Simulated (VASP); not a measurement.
## TiCo: relaxation of cell and atoms with PBE

Crystal: TiCo.

```
CELL_PARAMETERS angstrom
0.00000 2.42441 2.42441
2.42441 0.00000 2.42441
2.42441 2.42441 0.00000
ATOMIC_POSITIONS crystal
Ti 0.50000 0.50000 0.50000
Co 0.00000 0.00000 0.00000
```

The cell was built from a structure type or drawn by symmetry, and may not be a known phase.

```
Program                : VASP 6.6.1
Task                   : relaxation of cell and atoms
Functional             : PBE
Potentials or basis    : VASP PAW PBE potentials, release 64 (Ti_sv, Co)
Cutoff                 : 600 eV
k mesh                 : 20 × 20 × 20
Occupations            : gaussian, width 0.1 eV
Spin                   : no spin polarisation
Dipole correction      : no
Further INCAR settings : ALGO = Fast; EDIFF = 1e-06; IBRION = 2; EDIFFG = -0.01; NSW = 100; ISIF = 3
```

```yaml
Pressure_after_relaxing: 0.0 GPa
Band_gap_on_the_k_mesh: zero (an odd number of electrons rules out a gap without spin polarisation)
```

Final structure:
```yaml
crystal:
  lattice:
    - [0.00000, 2.42441, 2.42441]
    - [2.42441, 0.00000, 2.42441]
    - [2.42441, 2.42441, 0.00000]
  atoms:
    - { symbol: Ti, position: [0.50000, 0.50000, 0.50000] }
    - { symbol: Co, position: [0.00000, 0.00000, 0.00000] }
```

Levels at points of the mesh, in eV from the Fermi level:
```tsv
k point	band 6	band 7	band 8	band 9	band 10	band 11	band 12	band 13	band 14
(0.00, 0.00, 0.00)	-2.75	-2.75	-2.53	-2.53	-2.53	2.35	2.35	2.35	3.56
(0.50, 0.00, 0.00)	-3.03	-1.47	-1.47	-0.86	-0.86	0.00	0.00	0.38	2.04
(0.50, 0.50, 0.00)	-3.04	-2.19	-1.73	-0.72	-0.72	-0.51	2.14	2.40	2.40
```

Wall time 3.4 min on 1 thread of AMD EPYC 9R45 96-Core Processor (Zen 5), on a shared host, peak memory 0.24 GiB.

Caveat: the relaxation stopped at its first step, so nothing moved; the run has no spin polarisation. Spin polarisation is off, so any magnetic state and its effect on volume and gap are missing.
